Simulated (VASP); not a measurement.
ZrS:

```xyz
2
Lattice="0.0023 2.5902 2.5785 2.5713 0.0047 2.5761 2.6034 2.6200 -0.0274" Properties=species:S:1:pos:R:3 pbc="T T T"
Zr    0.0208   -0.0959   -0.0625
S     2.4794    2.6347    2.5427
```

This cell differs from its parent crystal: atoms moved at random and the cell strained at random.

Base run:

- Program: VASP 6.6.1
- Functional: r2SCAN
- Potentials or basis: VASP PAW PBE potentials, release 64 (Zr_sv, S)
- Cutoff: 520 eV
- k mesh: 10 × 10 × 10
- Occupations: gaussian, width 0.1 eV
- Spin: no spin polarisation

Its results: band gap on the k mesh zero (band 9 reaches 12.83 eV, above the bottom of band 10 at 10.05 eV); pressure 5.4 GPa; largest force 1.213 eV/Å.

**Question.** After a change of settings the same cell gave: band gap on the k mesh 0.30 eV; pressure 58.1 GPa; largest force 15.311 eV/Å. Which change was it?
A. k mesh from 10 × 10 × 10 to 1 × 1 × 1
B. k mesh from 10 × 10 × 10 to 6 × 6 × 6; further incar settings from ALGO = Normal; EDIFF = 1e-06; NBANDS = 16 to ALGO = Normal; EDIFF = 1e-07; NBANDS = 16
C. k mesh from 10 × 10 × 10 to 4 × 4 × 4; further incar settings from ALGO = Normal; EDIFF = 1e-06; NBANDS = 16 to ALGO = Normal; EDIFF = 1e-07; NBANDS = 16
D. k mesh from 10 × 10 × 10 to 2 × 2 × 2

**Answer.** A.

Caveats: some runs use coarse meshes; the PAW data sets were made with another functional, which shifts forces and pressure a little.

Cost: 5 timed runs behind this (r2SCAN single point; inputs of 2 atoms) needed 13 s to 12 min of wall time each (median 70 s), on one MPI rank of Intel Xeon Platinum 8375C (Ice Lake). Launch command of the longest: `mpirun -np 1 vasp_std > vasp.out`. The hosts were shared with other jobs.
